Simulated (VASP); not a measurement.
# Zn (Pm-3m) in VASP: single point with LDA

Aim: the single point of Zn with LDA.

Program: VASP 6.6.1. These are calculated values, not measurements. Logs are shortened: lines on timing, memory, paths and dates and some standing lists are left out, and cuts for length are marked.

## Step 1: The cell of the first run

Symmetry: Pm-3m, No. 221, cubic system. Conventional cell: a = 2.390 Å, b = 2.390 Å, c = 2.390 Å, α = 90.00°, β = 90.00°, γ = 90.00°. Within 3.2 Å of Zn (site symmetry m-3m) lie 6 Zn at 2.39 Å.

This isn't the form of Zn at room conditions, which is hcp.

## Step 2: Single point, LDA

INCAR reads:

```
PREC = Accurate ; ENCUT = 520
EDIFF = 1E-6 ; ISMEAR = 0
SIGMA = 0.15 ; LREAL = F
LASPH = T ; NELM = 100
ALGO = Normal ; ISIF = 2
LWAVE = F ; LCHARG = F
NBANDS = 12
```

KPOINTS reads:

```
Automatic mesh
0
Gamma
  30 30 30
```

POSCAR reads:

```
Zn
1.0
   -0.7967607617      1.5935215234      1.5935215234
    1.5935215234     -0.7967607617      1.5935215234
    1.5935215234      1.5935215234     -0.7967607617
Zn
1
Direct
    0.0000000000      0.0000000000      0.0000000000
```

Potentials or basis: VASP PAW LDA potentials, release 64 (Zn).

Command:

```console
cat potpaw_LDA.64/Zn/POTCAR > POTCAR
mpirun -np 1 vasp_std > vasp.out
```

OUTCAR:

```text
PREC = Accurate
   ENCUT = 520
   EDIFF = 1E-6
   ISMEAR = 0
   LREAL = F
   LASPH = T
   NELM = 100
   ISIF = 2

 ion  position               nearest neighbor table
   1  0.000  0.000  0.000-

  LATTYP: Found a simple cubic cell.
 ALAT       =     2.3902822851

  Lattice vectors:

 A1 = (  -0.7967607617,   1.5935215234,   1.5935215234)
 A2 = (   1.5935215234,  -0.7967607617,   1.5935215234)
 A3 = (   1.5935215234,   1.5935215234,  -0.7967607617)

Analysis of symmetry for initial positions (statically):
=====================================================================
 Subroutine PRICEL returns:
 Original cell was already a primitive cell.

 Routine SETGRP: Setting up the symmetry group for a
 simple cubic supercell.

 Subroutine GETGRP returns: Found 48 space group operations
 (whereof 48 operations were pure point group operations)
 out of a pool of 48 trial point group operations.

The static configuration has the point symmetry O_h .

Analysis of symmetry for dynamics (positions and initial velocities):
=====================================================================
 Subroutine PRICEL returns:
 Original cell was already a primitive cell.

 Routine SETGRP: Setting up the symmetry group for a
 simple cubic supercell.

 Subroutine GETGRP returns: Found 48 space group operations
 (whereof 48 operations were pure point group operations)
 out of a pool of 48 trial point group operations.

The dynamic configuration has the point symmetry O_h .

 Subroutine INISYM returns: Found 48 space group operations
 (whereof 48 operations are pure point group operations),
 and found     1 'primitive' translations

----------------------------------------------------------------------------------------

                                     Primitive cell

  volume of cell :      13.6568

  direct lattice vectors                    reciprocal lattice vectors
    -0.796760762  1.593521523  1.593521523    -0.139453543  0.278907086  0.278907086
     1.593521523 -0.796760762  1.593521523     0.278907086 -0.139453543  0.278907086
     1.593521523  1.593521523 -0.796760762     0.278907086  0.278907086 -0.139453543

  length of vectors
     2.390282285  2.390282285  2.390282285     0.418360629  0.418360629  0.418360629

  position of ions in fractional coordinates (direct lattice)
     0.000000000  0.000000000  0.000000000

  ion indices of the primitive-cell ions
   primitive index   ion index
                 1           1

----------------------------------------------------------------------------------------

 KPOINTS: Automatic mesh

Automatic generation of k-mesh.
 Grid dimensions read from file:
 generate k-points for:   30   30   30

 Generating k-lattice:

  Cartesian coordinates                     Fractional coordinates (reciprocal lattice)
    -0.004648451  0.009296903  0.009296903     0.033333333  0.000000000  0.000000000
     0.009296903 -0.004648451  0.009296903     0.000000000  0.033333333  0.000000000
     0.009296903  0.009296903 -0.004648451     0.000000000  0.000000000  0.033333333

  Length of vectors
     0.013945354  0.013945354  0.013945354

  Shift w.r.t. Gamma in fractional coordinates (k-lattice)
     0.000000000  0.000000000  0.000000000

 Subroutine IBZKPT returns following result:
 ===========================================

 Found    816 irreducible k-points:

 Following reciprocal coordinates:
            Coordinates               Weight
  0.000000  0.000000  0.000000      1.000000
  0.033333  0.000000  0.000000      6.000000
  0.066667  0.000000  0.000000      6.000000
  0.100000  0.000000  0.000000      6.000000
  0.133333  0.000000  0.000000      6.000000
  0.166667  0.000000  0.000000      6.000000
[... 16 lines left out ...]
  0.233333  0.033333  0.000000     24.000000
  0.266667  0.033333  0.000000     24.000000
 [... further k-points ...]
   k-points           NKPTS =    816   k-points in BZ     NKDIM =    816   number of bands    NBANDS=     12
   number of dos      NEDOS =    301   number of ions     NIONS =      1
   total plane-waves  NPLWV =   5832
   dimension x,y,z NGX =    18 NGY =   18 NGZ =   18
   dimension x,y,z NGXF=    36 NGYF=   36 NGZF=   36
   ions per type =               1
   NGX,Y,Z   is equivalent  to a cutoff of  12.52, 12.52, 12.52 a.u.
   NGXF,Y,Z  is equivalent  to a cutoff of  25.04, 25.04, 25.04 a.u.
 SYSTEM =  unknown system
   PREC   = accura    normal or accurate (medium, high low for compatibility)
   ISTART =      0    job   : 0-new  1-cont  2-samecut
   ICHARG =      2    charge: 1-file 2-atom 10-const
   ISPIN  =      1    spin polarized calculation?
   LNONCOLLINEAR =      F non collinear calculations
   LSORBIT =      F    spin-orbit coupling
   LASPH  =      T    aspherical Exc in radial PAW
   ENCUT  =  520.0 eV  38.22 Ry    6.18 a.u.   4.44  4.44  4.44*2*pi/ulx,y,z
   NELM   =    100;   NELMIN=  2; NELMDL= -5     # of ELM steps
   EDIFF  = 0.1E-05   stopping-criterion for ELM
   LREAL  =      F    real-space projection
   EDIFFG = 0.1E-04   stopping-criterion for IOM
   NSW    =      0    number of steps for IOM
   IBRION =     -1    ionic relax: 0-MD 1-quasi-New 2-CG
   NFREE  =      0    steps in history (QN), initial steepest desc. (CG)
   ISIF   =      2    stress and relaxation
   ISYM   =      2    0-nonsym 1-usesym 2-fastsym
   POTIM  = 0.5000    time-step for ionic-motion
   TEBEG  =    0.0;   TEEND  =   0.0 temperature during run
   PSTRESS=    0.0 pullay stress
   NELECT =      12.0000    total number of electrons
   NUPDOWN=      -1.0000    fix difference up-down
   EMIN   =  10.00;   EMAX   =-10.00  energy-range for DOS
   EFERMI =   0.00;   METHOD = LEGACY
   ISMEAR =     0;   SIGMA  =   0.15  broadening in eV -4-tet -1-fermi 0-gaus
   EFERMI_NEDOS =   21; number of points for ismear=-14 and -15
   IALGO  =     38    algorithm
   IMIX   =      4    mixing-type and parameters
     AMIX     =   0.40;   BMIX     =  1.00
     AMIX_MAG =   1.60;   BMIX_MAG =  1.00
  volume/ion in A,a.u.               =      13.66        92.16
  Fermi-wavevector in a.u.,A,eV,Ry     =   1.568024  2.963136 33.452637  2.458699
  Thomas-Fermi vector in A             =   2.670117
   LORBIT       =      0    0 simple, 1 ext, 2 COOP (PROOUT), +10 PAW based schemes
   GGA     = CA    functional components
   LHFCALC =     F    Hartree Fock is set to
   AEXX    =    0.0000 exact exchange contribution
   IVDW    =     0    specifies the selected vdW correction
   LEPSILON=     F    determine dielectric tensor
   LRPA    =     F    only Hartree local field effects (RPA)
 non-spin polarized calculation
 Gauss-broadening in eV      SIGMA  =   0.15
  energy-cutoff  :      520.00
  volume of cell :       13.66
 maximum number of plane-waves:       383
 NGX is ok and might be reduce to    18

 number of electron      12.0000036 magnetization

 Free energy of the ion-electron system (eV)
  ---------------------------------------------------
  ext. energy  EPLUGINS =         0.00000000
  ---------------------------------------------------
  free energy    TOTEN  =        -1.46561750 eV

  energy without entropy =       -1.46200285  energy(sigma->0) =       -1.46381018

 E-fermi :   3.5027     XC(G=0): -12.3969

 val. band max:        3.4979116160   @ k =   0.4667   0.2333   0.2000
 cond. band min:       3.5137277578   @ k =   0.4667   0.3667   0.2000
 fundamental gap:      0.0158161418
 Fermi energy:         3.5027060054

 k-point     1 :       0.0000    0.0000    0.0000
  band No.  band energies     occupation
      1      -7.6104      2.00000
      2      -5.5784      2.00000
      3      -5.5784      2.00000
      4      -3.6497      2.00000
      5      -3.6497      2.00000
      6      -3.6497      2.00000
      7      18.1611      0.00000
      8      18.1611      0.00000
      9      18.1611      0.00000
     10      21.4607      0.00000
     11      21.4607      0.00000
     12      25.5716      0.00000

 k-point     2 :       0.0333    0.0000    0.0000
  band No.  band energies     occupation
      1      -7.5801      2.00000
      2      -5.5761      2.00000
      3      -5.5680      2.00000
      4      -3.6562      2.00000
      5      -3.6562      2.00000
      6      -3.6491      2.00000
      7      17.5545      0.00000
      8      18.1982      0.00000
      9      18.1982      0.00000
     10      21.4800      0.00000
     11      21.9702      0.00000
     12      25.7319      0.00000

 k-point     3 :       0.0667    0.0000    0.0000
  band No.  band energies     occupation
      1      -7.4898      2.00000
      2      -5.5691      2.00000
      3      -5.5364      2.00000
      4      -3.6756      2.00000
      5      -3.6756      2.00000
      6      -3.6475      2.00000
      7      16.3130      0.00000
      8      18.3090      0.00000
      9      18.3090      0.00000
     10      21.5379      0.00000
     11      22.8495      0.00000
     12      26.2835      0.00000
[... 286 lines left out ...]
 k-point    23 :       0.2333    0.0333    0.0000
  band No.  band energies     occupation
      1      -6.3009      2.00000
      2      -5.4730      2.00000
      3      -4.9335      2.00000
      4      -3.9144      2.00000
      5      -3.9115      2.00000
      6      -3.6336      2.00000
      7       9.3325      0.00000
      8      19.2350      0.00000
      9      19.9463      0.00000
     10      22.8431      0.00000
     11      25.0209      0.00000
     12      33.2132      0.00000

 k-point    24 :       0.2667    0.0333    0.0000
  band No.  band energies     occupation
      1      -6.0384      2.00000
      2      -5.4501      2.00000
      3      -4.6417      2.00000
      4      -3.9710      2.00000
      5      -3.9671      2.00000
      6      -3.6284      2.00000
      7       8.0213      0.00000
      8      19.7147      0.00000
      9      20.4545      0.00000
     10      23.1589      0.00000
     11      25.2482      0.00000
     12      32.1188      0.00000

 [... further k-points ...]

------------------------ aborting loop because EDIFF is reached ----------------------------------------

  FORCE on cell =-STRESS in cart. coord.  units (eV):
  Direction    XX          YY          ZZ          XY          YZ          ZX
  --------------------------------------------------------------------------------------
  -------------------------------------------------------------------------------------
  Total        1.5630995      1.5630995      1.5630995      0.0000000      0.0000000      0.0000000
  in kB      183.3790152    183.3790152    183.3790152      0.0000000      0.0000000      0.0000000
  external PRESSURE =     183.3790152 kB  Pullay stress =       0.0000000 kB

 VOLUME and BASIS-vectors are now :
 -----------------------------------------------------------------------------
  energy-cutoff  :      520.00
  volume of cell :       13.66
      direct lattice vectors                 reciprocal lattice vectors
    -0.796760762  1.593521523  1.593521523    -0.139453543  0.278907086  0.278907086
     1.593521523 -0.796760762  1.593521523     0.278907086 -0.139453543  0.278907086
     1.593521523  1.593521523 -0.796760762     0.278907086  0.278907086 -0.139453543

 POSITION                                       TOTAL-FORCE (eV/Angst)
 -----------------------------------------------------------------------------------
      0.00000      0.00000      0.00000        -0.000000     -0.000000      0.000000
 -----------------------------------------------------------------------------------
    total drift:                                0.000000      0.000000      0.000000

  FREE ENERGIE OF THE ION-ELECTRON SYSTEM (eV)
  ---------------------------------------------------
  free  energy   TOTEN  =        -1.4656174969 eV

  energy  without entropy=       -1.4620028543  energy(sigma->0) =       -1.46381018
```

Run time: 28 s. Hardware: 1 thread of Intel Xeon 6975P-C (Granite Rapids), shared host; peak memory 0.22 GiB.

What came out:

* Free energy: -1.4656 eV
* Pressure: 18.3 GPa
* Band gap on the k mesh: zero (bands 6 and 7 overlap by 9.32 eV)

Caveat: the cell stands under pressure.
